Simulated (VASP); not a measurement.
# GaN (P1) in VASP: single point with LDA

Aim: the single point of GaN with LDA.

All numbers are computed with VASP 6.6.1; they aren't measurements. Logs are shortened: lines on timing, memory, paths and dates and some standing lists are left out, and cuts for length are marked.

### Step 1. The cell of the first run

The typed cell holds 4 atoms: a = 3.118 Å, b = 3.132 Å, c = 5.136 Å, α = 90.47°, β = 88.91°, γ = 119.28°.

### Step 2. Single point, LDA (atoms moved at random and the cell strained at random)

The input, INCAR:

```
SYSTEM = GaN
ALGO = Normal ; EDIFF = 1E-6
ENCUT = 520 ; GGA = CA
ISIF = 2 ; ISMEAR = 0
LASPH = .TRUE. ; LCHARG = .FALSE.
LREAL = .FALSE. ; LWAVE = .FALSE.
NBANDS = 26 ; NELM = 100
PREC = Accurate ; SIGMA = 0.05
```

The input, KPOINTS:

```
k-points
0
G
  12 12 4
  0 0 0
```

The input, POSCAR:

```
GaN
1.0
    3.1178700746      0.0156047923      0.0298906827
   -1.5454208908      2.7244044585     -0.0129735717
    0.0487309816      0.0037118880      5.1359895922
Ga N
2 2
Direct
    0.3676698462      0.6544564879      0.9970821198
    0.7083978537      0.3848790008      0.4974076251
    0.2200821661      0.6003599277      0.3931988838
    0.7038501340      0.3603045836      0.8623113713
```

Potentials or basis: VASP PAW LDA potentials, release 64 (Ga_d, N).

Launch:

```sh
cat potpaw_LDA.64/Ga_d/POTCAR potpaw_LDA.64/N/POTCAR > POTCAR
mpirun -np 1 vasp_std > vasp.out
```

OUTCAR:

```text
SYSTEM = GaN
   EDIFF = 1E-6
   ENCUT = 520
   GGA = CA
   ISIF = 2
   ISMEAR = 0
   LASPH = .TRUE.
   LREAL = .FALSE.
   NELM = 100
   PREC = Accurate

 ion  position               nearest neighbor table
   1  0.368  0.654  0.997-   4 1.83   4 1.95   4 2.05   3 2.07
   2  0.708  0.385  0.497-   3 1.49   4 1.88   3 2.03   3 2.23
   3  0.220  0.600  0.393-   2 1.49   2 2.03   1 2.07   2 2.23
   4  0.704  0.360  0.862-   1 1.83   2 1.88   1 1.95   1 2.05

  LATTYP: Found a triclinic cell.
 ALAT       =     3.1180523993
 B/A-ratio  =     1.0045473980
 C/A-ratio  =     1.6472533023
 COS(alpha) =     0.0081943476
 COS(beta)  =     0.0190766683
 COS(gamma) =     0.4890507652

  Lattice vectors:

 A1 = (  -3.1178700746,  -0.0156047923,  -0.0298906827)
 A2 = (  -1.5454208908,   2.7244044585,  -0.0129735717)
 A3 = (  -0.0487309816,  -0.0037118880,  -5.1359895922)

Analysis of symmetry for initial positions (statically):
=====================================================================
 Subroutine PRICEL returns:
 Original cell was already a primitive cell.

 Routine SETGRP: Setting up the symmetry group for a
 triclinic supercell.

 Subroutine GETGRP returns: Found  1 space group operations
 (whereof  1 operations were pure point group operations)
 out of a pool of  2 trial point group operations.

The static configuration has the point symmetry C_1 .

Analysis of symmetry for dynamics (positions and initial velocities):
=====================================================================
 Subroutine PRICEL returns:
 Original cell was already a primitive cell.

 Routine SETGRP: Setting up the symmetry group for a
 triclinic supercell.

 Subroutine GETGRP returns: Found  1 space group operations
 (whereof  1 operations were pure point group operations)
 out of a pool of  2 trial point group operations.

The dynamic configuration has the point symmetry C_1 .

 Subroutine INISYM returns: Found  1 space group operations
 (whereof  1 operations are pure point group operations),
 and found     1 'primitive' translations

----------------------------------------------------------------------------------------

                                     Primitive cell

  volume of cell :      43.7467

  direct lattice vectors                    reciprocal lattice vectors
     3.117870075  0.015604792  0.029890683     0.319854115  0.181422459 -0.003165938
    -1.545420891  2.724404459 -0.012973572    -0.001829512  0.366013726 -0.000247167
     0.048730982  0.003711888  5.135989592    -0.001866124 -0.000131296  0.194722245

  length of vectors
     3.118052399  3.132231425  5.136222111     0.367737388  0.366018382  0.194731231

  position of ions in fractional coordinates (direct lattice)
     0.367669846  0.654456488  0.997082120
     0.708397854  0.384879001  0.497407625
     0.220082166  0.600359928  0.393198884
     0.703850134  0.360304584  0.862311371

  ion indices of the primitive-cell ions
   primitive index   ion index
                 1           1
                 2           2
                 3           3
                 4           4

----------------------------------------------------------------------------------------

 KPOINTS: k-points

Automatic generation of k-mesh.
 Grid dimensions read from file:
 generate k-points for:   12   12    4

 Generating k-lattice:

  Cartesian coordinates                     Fractional coordinates (reciprocal lattice)
     0.026654510  0.015118538 -0.000263828     0.083333333 -0.000000000  0.000000000
    -0.000152459  0.030501144 -0.000020597     0.000000000  0.083333333  0.000000000
    -0.000466531 -0.000032824  0.048680561     0.000000000  0.000000000  0.250000000

  Length of vectors
     0.030644782  0.030501532  0.048682808

  Shift w.r.t. Gamma in fractional coordinates (k-lattice)
     0.000000000  0.000000000  0.000000000

 Subroutine IBZKPT returns following result:
 ===========================================

 Found    292 irreducible k-points:

 Following reciprocal coordinates:
            Coordinates               Weight
  0.000000  0.000000  0.000000      1.000000
  0.083333 -0.000000  0.000000      2.000000
  0.166667 -0.000000  0.000000      2.000000
  0.250000 -0.000000  0.000000      2.000000
  0.333333 -0.000000 -0.000000      2.000000
  0.416667 -0.000000  0.000000      2.000000
[... 16 lines left out ...]
  0.250000  0.166667  0.000000      2.000000
  0.333333  0.166667  0.000000      2.000000
 [... further k-points ...]
   k-points           NKPTS =    292   k-points in BZ     NKDIM =    292   number of bands    NBANDS=     26
   number of dos      NEDOS =    301   number of ions     NIONS =      4
   total plane-waves  NPLWV =  23040
   dimension x,y,z NGX =    24 NGY =   24 NGZ =   40
   dimension x,y,z NGXF=    48 NGYF=   48 NGZF=   80
   ions per type =               2   2
   NGX,Y,Z   is equivalent  to a cutoff of  12.80, 12.74, 12.95 a.u.
   NGXF,Y,Z  is equivalent  to a cutoff of  25.59, 25.48, 25.89 a.u.
 SYSTEM =  GaN
   PREC   = accura    normal or accurate (medium, high low for compatibility)
   ISTART =      0    job   : 0-new  1-cont  2-samecut
   ICHARG =      2    charge: 1-file 2-atom 10-const
   ISPIN  =      1    spin polarized calculation?
   LNONCOLLINEAR =      F non collinear calculations
   LSORBIT =      F    spin-orbit coupling
   LASPH  =      T    aspherical Exc in radial PAW
   ENCUT  =  520.0 eV  38.22 Ry    6.18 a.u.   5.80  5.82  9.55*2*pi/ulx,y,z
   NELM   =    100;   NELMIN=  2; NELMDL= -5     # of ELM steps
   EDIFF  = 0.1E-05   stopping-criterion for ELM
   LREAL  =      F    real-space projection
   EDIFFG = 0.1E-04   stopping-criterion for IOM
   NSW    =      0    number of steps for IOM
   IBRION =     -1    ionic relax: 0-MD 1-quasi-New 2-CG
   NFREE  =      0    steps in history (QN), initial steepest desc. (CG)
   ISIF   =      2    stress and relaxation
   ISYM   =      2    0-nonsym 1-usesym 2-fastsym
   POTIM  = 0.5000    time-step for ionic-motion
   TEBEG  =    0.0;   TEEND  =   0.0 temperature during run
   PSTRESS=    0.0 pullay stress
   NELECT =      36.0000    total number of electrons
   NUPDOWN=      -1.0000    fix difference up-down
   EMIN   =  10.00;   EMAX   =-10.00  energy-range for DOS
   EFERMI =   0.00;   METHOD = LEGACY
   ISMEAR =     0;   SIGMA  =   0.05  broadening in eV -4-tet -1-fermi 0-gaus
   EFERMI_NEDOS =   21; number of points for ismear=-14 and -15
   IALGO  =     38    algorithm
   IMIX   =      4    mixing-type and parameters
     AMIX     =   0.40;   BMIX     =  1.00
     AMIX_MAG =   1.60;   BMIX_MAG =  1.00
  volume/ion in A,a.u.               =      10.94        73.80
  Fermi-wavevector in a.u.,A,eV,Ry     =   1.534124  2.899075 32.021824  2.353538
  Thomas-Fermi vector in A             =   2.641096
   LORBIT       =      0    0 simple, 1 ext, 2 COOP (PROOUT), +10 PAW based schemes
   GGA     = CA    functional components
   LHFCALC =     F    Hartree Fock is set to
   AEXX    =    0.0000 exact exchange contribution
   IVDW    =     0    specifies the selected vdW correction
   LEPSILON=     F    determine dielectric tensor
   LRPA    =     F    only Hartree local field effects (RPA)
 non-spin polarized calculation
 Gauss-broadening in eV      SIGMA  =   0.05
  energy-cutoff  :      520.00
  volume of cell :       43.75
 maximum number of plane-waves:      1191
   NGX = 11   NGY = 11   NGZ = 19

 number of electron      35.9999995 magnetization

 Free energy of the ion-electron system (eV)
  ---------------------------------------------------
  ext. energy  EPLUGINS =         0.00000000
  ---------------------------------------------------
  free energy    TOTEN  =       -24.74379155 eV

  energy without entropy =      -24.74379155  energy(sigma->0) =      -24.74379155

 E-fermi :   5.9593     XC(G=0): -12.3301

 val. band max:        5.7549220321   @ k =   0.0000   0.0000   0.0000
 cond. band min:       7.6589858473   @ k =   0.0000   0.0000   0.0000
 fundamental gap:      1.9040638152
 Fermi energy:         5.9592918384

 k-point     1 :       0.0000    0.0000    0.0000
  band No.  band energies     occupation
      1     -11.5305      2.00000
      2     -10.1908      2.00000
      3      -8.3772      2.00000
      4      -8.2875      2.00000
      5      -8.2135      2.00000
      6      -8.1883      2.00000
[... 18 lines left out ...]
     25      16.9198      0.00000
     26      19.7589      0.00000

 k-point     2 :       0.0833   -0.0000    0.0000
  band No.  band energies     occupation
      1     -11.4679      2.00000
      2     -10.1585      2.00000
      3      -8.3650      2.00000
      4      -8.2798      2.00000
      5      -8.1934      2.00000
      6      -8.1796      2.00000
[... 18 lines left out ...]
     25      16.9682      0.00000
     26      18.8925      0.00000

 k-point     3 :       0.1667   -0.0000    0.0000
  band No.  band energies     occupation
      1     -11.2992      2.00000
      2     -10.0720      2.00000
      3      -8.3274      2.00000
      4      -8.2526      2.00000
      5      -8.1668      2.00000
      6      -8.1339      2.00000
[... 18 lines left out ...]
     25      17.1859      0.00000
     26      18.2177      0.00000

 k-point     4 :       0.2500   -0.0000    0.0000
  band No.  band energies     occupation
      1     -11.0787      2.00000
      2      -9.9585      2.00000
      3      -8.2708      2.00000
      4      -8.2095      2.00000
      5      -8.1432      2.00000
      6      -8.0968      2.00000
[... 18 lines left out ...]
     25      17.3968      0.00000
     26      18.2236      0.00000
[... 496 lines left out ...]
      1     -11.0768      2.00000
      2      -9.9152      2.00000
      3      -8.3257      2.00000
      4      -8.2125      2.00000
      5      -8.1639      2.00000
      6      -8.0758      2.00000
[... 18 lines left out ...]
     25      17.2271      0.00000
     26      19.2947      0.00000

 k-point    23 :       0.2500    0.1667    0.0000
  band No.  band energies     occupation
      1     -10.9013      2.00000
      2      -9.8246      2.00000
      3      -8.2852      2.00000
      4      -8.1748      2.00000
      5      -8.1504      2.00000
      6      -8.0720      2.00000
[... 18 lines left out ...]
     25      17.2745      0.00000
     26      19.5351      0.00000

 k-point    24 :       0.3333    0.1667    0.0000
  band No.  band energies     occupation
      1     -10.7707      2.00000
      2      -9.7631      2.00000
      3      -8.2550      2.00000
      4      -8.1481      2.00000
      5      -8.1307      2.00000
      6      -8.0706      2.00000
[... 18 lines left out ...]
     25      17.4693      0.00000
     26      19.4466      0.00000

 [... further k-points ...]
[... 5 lines left out ...]
  --------------------------------------------------------------------------------------
  -------------------------------------------------------------------------------------
  Total       18.0489793      2.0449012      3.4535786      7.4255657     -2.8465047     -8.4949863
  in kB      661.0251129     74.8923832    126.4837290    271.9536271   -104.2502771   -311.1200477
  external PRESSURE =     287.4670750 kB  Pullay stress =       0.0000000 kB

 VOLUME and BASIS-vectors are now :
 -----------------------------------------------------------------------------
  energy-cutoff  :      520.00
  volume of cell :       43.75
      direct lattice vectors                 reciprocal lattice vectors
     3.117870075  0.015604792  0.029890683     0.319854115  0.181422459 -0.003165938
    -1.545420891  2.724404459 -0.012973572    -0.001829512  0.366013726 -0.000247167
     0.048730982  0.003711888  5.135989592    -0.001866124 -0.000131296  0.194722245

 POSITION                                       TOTAL-FORCE (eV/Angst)
 -----------------------------------------------------------------------------------
      0.18352      1.79244      5.12350        -1.753130      1.053566      0.741802
      1.63813      1.06147      2.57086       -14.940145     -7.412018      5.123160
     -0.22246      1.64052      2.01825        15.924031      7.752761     -7.448085
      1.67971      0.99580      4.44519         0.769244     -1.394310      1.583124
 -----------------------------------------------------------------------------------
    total drift:                               -0.000508      0.000103      0.000359

  FREE ENERGIE OF THE ION-ELECTRON SYSTEM (eV)
  ---------------------------------------------------
  free  energy   TOTEN  =       -24.7437915529 eV

  energy  without entropy=      -24.7437915529  energy(sigma->0) =      -24.74379155
```

Wall time 10 min (1 thread of AMD EPYC 7R13, shared host); peak memory 0.33 GiB.

What came out:

| Quantity | Value |
| --- | --- |
| Free energy | -24.7438 eV |
| Pressure | 28.7 GPa |
| Largest force | 19.213 eV/Å |
| Band gap on the k mesh | 1.90 eV, direct |

Forces on the atoms (eV/Å):
```
Ga   -1.753   1.054   0.742
Ga  -14.940  -7.412   5.123
N    15.924   7.753  -7.448
N     0.769  -1.394   1.583
```

Stress tensor (GPa, compression positive):
```
 66.10  27.20 -31.11
 27.20   7.49 -10.43
-31.11 -10.43  12.65
```

Caveat: the cell differs from its parent crystal (atoms moved at random and the cell strained at random); forces of over 1 eV/Å act on the atoms, so gaps and moduli don't describe the material at rest.
